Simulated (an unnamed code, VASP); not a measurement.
# Al: VASP beside the unnamed code

```
Al
1.0
     0.00000   -3.18874    0.00000
    -3.18874    0.00000    0.00000
     0.00000    0.00000   -3.18874
Al
2
Cartesian
  -1.5944 -1.5944 -1.5944
  0.0000 0.0000 0.0000
```

Alike in both runs: task single point; functional r2SCAN; k mesh 18 × 18 × 18; occupations gaussian, width 0.15 eV; no spin polarisation.

|  | VASP | unnamed code |
| --- | --- | --- |
| version | VASP 6.6.1 | unnamed code |
| potentials or method | VASP PAW PBE potentials, release 64 (Al) | scalar-relativistic, plane waves, PAW |
| plane-wave cutoff (eV) | 520 | 500 |
| valence electrons in the cell | 6 | 6 |

|  | VASP | unnamed code | unnamed code less VASP |
| --- | --- | --- | --- |
| gap on the k mesh at the Fermi level (eV) | none | none | - |
| pressure (GPa) | -0.4 | -0.1 | +0.31 |

VASP's potentials were made for PBE, not for r2SCAN. A gap of «none» marks a metal or a gap that the smearing closes. With one functional, cell and mesh, what is left measures potentials, basis and numerics.

Cost of the runs:

- unnamed code: 9.5 s of wall time on 2 threads of an Intel Xeon at 2.5 GHz (Skylake/Cascade Lake), started by `dft run input.yaml --threads 2 --pin off --max-ram 5120MiB --backend cpu --events-out ev --progress --plain --runs-dir out`.

Each run was timed once on a host shared with other jobs, which can slow it. A run may also have computed things that aren't shown. The unnamed code was a development build. These times show the scale of the cost.
